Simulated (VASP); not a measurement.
Set up this calculation in VASP 6.6.1, as the native input.

| Property | Result |
| --- | --- |
| Task | relaxation of cell and atoms |
| Functional | r2SCAN |
| Potentials or basis | VASP PAW PBE potentials, release 64 (C) |
| Cutoff | 660 eV |
| k mesh | 9 × 9 × 20 |
| Occupations | gaussian, width 0.02 eV |
| Spin | no spin polarisation |
| Dipole correction | no |
| Further INCAR settings | ALGO = Normal; EDIFF = 1e-07; IBRION = 2; EDIFFG = -0.01; NSW = 100; ISIF = 3 |

The system is C.

```
C
1.0
     3.81921    0.00000    0.00000
    -1.90961    3.30753    0.00000
     0.00000    0.00000    1.27359
C
1
Direct
  0.00000 0.00000 0.00000
```

These files were run (other wordings do the same):

POSCAR

```
C
1.0
    3.8192111821      0.0000000000      0.0000000000
   -1.9096055911      3.3075339061      0.0000000000
    0.0000000000      0.0000000000      1.2735949920
C
1
Direct
    0.0000000000      0.0000000000      0.0000000000
```

INCAR.step1

```
SYSTEM = C
PREC = Accurate
ENCUT = 660
ISMEAR = 0
SIGMA = 0.02
LREAL = .False.
LASPH = .True.
NELM = 120
GGA = PE
ALGO = Normal
EDIFF = 1E-5
LWAVE = .True.
LCHARG = .False.
GGA_COMPAT = .False.
IBRION = 2
ISIF = 3
EDIFFG = -0.005
NELMIN = 4
NSW = 100
```

INCAR.step2

```
SYSTEM = C
PREC = Accurate
ENCUT = 660
EDIFF = 1E-7
ISMEAR = 0
SIGMA = 0.02
LREAL = .False.
LASPH = .True.
NELM = 120
ALGO = Normal
ISIF = 3
LWAVE = .False.
LCHARG = .False.
METAGGA = R2SCAN
LMIXTAU = .True.
IBRION = 2
NSW = 100
EDIFFG = -0.01
ISTART = 1
GGA_COMPAT = .False.
NELMIN = 4
```

KPOINTS

```
Automatic mesh
0
Gamma
  9 9 20
  0 0 0
```

Potentials or basis: VASP PAW PBE potentials, release 64 (C).

The run is started by

```console
$ cat potpaw_PBE.64/C/POTCAR > POTCAR
$ cp INCAR.step1 INCAR
$ mpirun -np 1 vasp_std > vasp.out
$ cp INCAR.step2 INCAR
$ mpirun -np 1 vasp_std > vasp.out
```

Results of the run:

The relaxed volume is 12.79 Å³/atom and the relaxed cell is a = 3.403 Å, b = 3.403 Å, c = 1.275 Å, α = 90.00°, β = 90.00°, γ = 120.00°. The space group after relaxing (to 0.1 Å) is P6/mmm (No. 191). The energy gained by relaxing is 30.0 meV/atom, the ionic steps are 15 and the pressure after relaxing is 0.0 GPa. The band gap on the k mesh is zero (bands 2 and 3 overlap by 16.09 eV).

Caveat: the volume moved by over 15 % at a fixed basis, so the end points are rough; the PAW data sets were made with another functional, which shifts forces and pressure a little.

Run time: 6.5 min on 1 thread of Intel(R) Xeon(R) Processor (Emerald Rapids), with other jobs on the host, peak memory 0.14 GiB.
